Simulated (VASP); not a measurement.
# MgTe in VASP: a series of runs, part 2 of 2

VASP 6.6.1. The steps go on from the part before.

**4. Single point, PBE**

This run uses another cell than the first one.

Contents of INCAR:

```
PREC = Accurate
ENCUT = 520
EDIFF = 1E-6
ISMEAR = 1
SIGMA = 0.15
LREAL = F
LASPH = T
NELM = 120
ALGO = Normal
ISIF = 2
LWAVE = F
LCHARG = F
GGA = PE
NBANDS = 16
GGA_COMPAT = F
NELMDL = -8
```

Contents of KPOINTS:

```
regular mesh
0
Gamma
  4 4 2
```

Contents of POSCAR:

```
MgTe
1.0
    4.5200000000      0.0000000000      0.0000000000
   -2.2600000000      3.9144348300      0.0000000000
    0.0000000000      0.0000000000     12.3300000000
Mg Te
2 2
Direct
    0.3333333333      0.6666666667      0.0000000000
    0.6666666667      0.3333333333      0.2972424980
    0.3333333333      0.6666666667      0.2288767234
    0.6666666667      0.3333333333      0.5261192214
```

Potentials or basis: VASP PAW PBE potentials, release 64 (Mg, Te).

Run with:

```bash
> cat potpaw_PBE.64/Mg/POTCAR potpaw_PBE.64/Te/POTCAR > POTCAR
> mpirun -np 1 vasp_std > vasp.out
```

OUTCAR:

```text
PREC = Accurate
   ENCUT = 520
   EDIFF = 1E-6
   ISMEAR = 1
   LREAL = F
   LASPH = T
   NELM = 120
   ISIF = 2
   GGA = PE
   NELMDL = -8

 ion  position               nearest neighbor table
   1  0.333  0.667  0.000-   3 2.82
   2  0.667  0.333  0.297-   3 2.74   3 2.74   3 2.74   4 2.82
   3  0.333  0.667  0.229-   2 2.74   2 2.74   2 2.74   1 2.82
   4  0.667  0.333  0.526-   2 2.82

  LATTYP: Found a hexagonal cell.
 ALAT       =     4.5200000000
 C/A-ratio  =     2.7278761062

  Lattice vectors:

 A1 = (   4.5200000000,   0.0000000000,   0.0000000000)
 A2 = (  -2.2600000000,   3.9144348300,   0.0000000000)
 A3 = (   0.0000000000,   0.0000000000,  12.3300000000)

Analysis of symmetry for initial positions (statically):
=====================================================================
 Subroutine PRICEL returns:
 Original cell was already a primitive cell.

 Routine SETGRP: Setting up the symmetry group for a
 hexagonal supercell.

 Subroutine GETGRP returns: Found  6 space group operations
 (whereof  6 operations were pure point group operations)
 out of a pool of 24 trial point group operations.

The static configuration has the point symmetry C_3v.

Analysis of symmetry for dynamics (positions and initial velocities):
=====================================================================
 Subroutine PRICEL returns:
 Original cell was already a primitive cell.

 Routine SETGRP: Setting up the symmetry group for a
 hexagonal supercell.

 Subroutine GETGRP returns: Found  6 space group operations
 (whereof  6 operations were pure point group operations)
 out of a pool of 24 trial point group operations.

The dynamic configuration has the point symmetry C_3v.

 Subroutine INISYM returns: Found  6 space group operations
 (whereof  6 operations are pure point group operations),
 and found     1 'primitive' translations

[... 102 lines left out ...]
  volume/ion in A,a.u.               =      54.54       368.05
  Fermi-wavevector in a.u.,A,eV,Ry     =   0.685264  1.294961  6.389117  0.469587
  Thomas-Fermi vector in A             =   1.765155
   LORBIT       =      0    0 simple, 1 ext, 2 COOP (PROOUT), +10 PAW based schemes
   GGA     = PE    functional components
   LHFCALC =     F    Hartree Fock is set to
   AEXX    =    0.0000 exact exchange contribution
   IVDW    =     0    specifies the selected vdW correction
   LEPSILON=     F    determine dielectric tensor
   LRPA    =     F    only Hartree local field effects (RPA)
 non-spin polarized calculation
 Methfessel and Paxton  Order N= 1 SIGMA  =   0.15
  energy-cutoff  :      520.00
  volume of cell :      218.16
 maximum number of plane-waves:      5926
 NGX is ok and might be reduce to    36
   NGX = 17   NGY = 17   NGZ = 45

 number of electron      16.0000001 magnetization

 Free energy of the ion-electron system (eV)
  ---------------------------------------------------
  ext. energy  EPLUGINS =         0.00000000
  ---------------------------------------------------
  free energy    TOTEN  =        -8.74711928 eV

  energy without entropy =       -8.73415761  energy(sigma->0) =       -8.74279872

 E-fermi :   0.1197     XC(G=0):  -6.1195

 val. band max:        0.1190278399   @ k =   0.2500   0.2500   0.5000
 cond. band min:       0.1381322991   @ k =   0.2500   0.2500   0.0000
 fundamental gap:      0.0191044593
 Fermi energy:         0.1196741043

 k-point     1 :       0.0000    0.0000    0.0000
  band No.  band energies     occupation
      1     -11.1773      2.00000
      2      -9.7175      2.00000
      3      -3.7675      2.00000
      4      -1.7538      2.00000
      5      -1.4137      2.00000
      6      -1.4137      2.00000
[... 129 lines left out ...]
      3      -3.8095      2.00000
      4      -2.8904      2.00000
      5      -2.7362      2.00000
      6      -1.0389      2.00000
[... 8 lines left out ...]
     15       5.0637      0.00000
     16       5.4173      0.00000

------------------------ aborting loop because EDIFF is reached ----------------------------------------

  FORCE on cell =-STRESS in cart. coord.  units (eV):
  Direction    XX          YY          ZZ          XY          YZ          ZX
  --------------------------------------------------------------------------------------
  -------------------------------------------------------------------------------------
  Total       -1.3067726     -1.3067727     -0.5913505     -0.0000000      0.0000000     -0.0000000
  in kB       -9.5971004     -9.5971005     -4.3429513     -0.0000000      0.0000000     -0.0000000
  external PRESSURE =      -7.8457174 kB  Pullay stress =       0.0000000 kB

 VOLUME and BASIS-vectors are now :
 -----------------------------------------------------------------------------
  energy-cutoff  :      520.00
  volume of cell :      218.16
      direct lattice vectors                 reciprocal lattice vectors
     4.520000000  0.000000000  0.000000000     0.221238938  0.127732360  0.000000000
    -2.260000000  3.914434830  0.000000000     0.000000000  0.255464721  0.000000000
     0.000000000  0.000000000 12.330000000     0.000000000  0.000000000  0.081103001

 POSITION                                       TOTAL-FORCE (eV/Angst)
 -----------------------------------------------------------------------------------
     -0.00000      2.60962      0.00000        -0.000000      0.000000      0.016357
      2.26000      1.30481      3.66500        -0.000000      0.000000      0.849718
     -0.00000      2.60962      2.82205        -0.000000      0.000000     -0.607743
      2.26000      1.30481      6.48705         0.000000     -0.000000     -0.258332
 -----------------------------------------------------------------------------------
    total drift:                               -0.000000     -0.000000      0.001473

  FREE ENERGIE OF THE ION-ELECTRON SYSTEM (eV)
  ---------------------------------------------------
  free  energy   TOTEN  =        -8.7471192768 eV

  energy  without entropy=       -8.7341576107  energy(sigma->0) =       -8.74279872
```

stdout:

```text
POSCAR found type information on POSCAR MgTe
 POSCAR found :  2 types and       4 ions
 scaLAPACK will be used
 LDA part: xc-table for (Slater+PW92), standard interpolation
 POSCAR, INCAR and KPOINTS ok, starting setup
 FFT: planning ... GRIDC
 FFT: planning ... GRID_SOFT
 FFT: planning ... GRID
 WAVECAR not read
 entering main loop
```

Wall time 32 s (1 thread of AMD EPYC 9R45 (Zen 5), shared host); peak memory 0.31 GiB.

Results:

```
Free energy            : -8.7471 eV
Largest force          : 0.850 eV/Å
Band gap on the k mesh : zero (bands 8 and 9 overlap by 0.42 eV)
```

Forces in eV/Å, atoms in the order of the input:
```
Mg   0.000  0.000  0.016
Mg   0.000  0.000  0.850
Te   0.000  0.000 -0.608
Te   0.000  0.000 -0.258
```

Caveat: the k points lie up to 0.40 Å⁻¹ apart; spin-orbit coupling is left out, which moves the levels of the heavy elements.

**5. The runs side by side**

| cell | gap on the mesh (eV) | largest force (eV/Å) |
| --- | --- | --- |
| a = 4.520, b = 4.520, c = 9.330 Å, angles 90.0, 90.0, 120.0°, 4 atoms | none | 1.30 |
| a = 4.520, b = 4.520, c = 10.330 Å, angles 90.0, 90.0, 120.0°, 4 atoms | none | 0.84 |
| a = 4.520, b = 4.520, c = 12.330 Å, angles 90.0, 90.0, 120.0°, 4 atoms | none | 0.85 |

Alike in all rows: task single point; level PBE; potentials or basis VASP PAW PBE potentials, release 64 (Mg, Te); no spin polarisation; k mesh 4 × 4 × 2; cutoff (eV) 520; smearing methfessel-paxton 0.15 eV.

Caveats: all runs use coarse meshes; spin-orbit coupling is left out, which moves the levels of the heavy elements.

Absolute energies hang on the potentials; compare differences alone.
